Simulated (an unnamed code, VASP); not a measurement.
# Ge2Sb2Te: VASP beside the unnamed code

```
Ge Sb Te
1.0
     4.11235    0.00000    0.00000
    -2.05617    3.56140    0.00000
     0.00000    0.00000    7.36941
Ge Sb Te
2 2 1
Direct
  0.66667 0.33333 0.80068
  0.33333 0.66667 0.19932
  0.66667 0.33333 0.35374
  0.33333 0.66667 0.64626
  0.00000 0.00000 0.00000
```

Change from the starting cell: species swapped into the Li2MnN2 type (P-3m1, No. 164).

Alike in both runs: task relaxation of cell and atoms; functional PBE; k mesh 6 × 6 × 4; occupations gaussian, width 0.1 eV; no spin polarisation.

```csv
,VASP,unnamed code
version,VASP 6.6.1,unnamed code
potentials or method,"VASP PAW PBE potentials, release 64 (Ge_d, Sb, Te), cutoff 600 eV","scalar-relativistic, plane waves, PAW"
valence electrons in the cell,44,74
```

VASP gave:

* gap on the k mesh at the Fermi level, each at its own relaxed structure (eV): none
* relaxed volume (Å³/atom): 26.55
* relaxed cell length with the largest relative difference (Å): 4.077

Question: Estimate the unnamed code's values.

Answer: gap on the k mesh at the Fermi level, each at its own relaxed structure (eV): none; relaxed volume (Å³/atom): 26.66; relaxed cell length with the largest relative difference (Å): 4.092.

A gap of «none» marks a metal or a gap that the smearing closes. VASP's potentials hold 44 valence electrons a cell and the unnamed code's 74, so a difference there can come from the potentials and not from the codes.

Neither program's run includes spin-orbit coupling. Noted on VASP's run: the volume moved by over 15 %.

Cost of the runs:

|  | VASP | unnamed code |
| --- | --- | --- |
| wall time | not given | 176 s |
| run on | 1 core | 1 thread |
| processor | Intel Xeon 6975P-C | AMD EPYC (Zen 3) |
| launch command | `mpirun -np 1 vasp_std > vasp.out` | `dft run input.yaml --threads 1 --pin off --max-ram 2560MiB --backend cpu --events-out ev --progress --plain --runs-dir out` |

Each run was timed once on a host shared with other jobs, which can slow it. The unnamed code's time covers its whole relaxation, of 11 steps. The unnamed code was a development build.
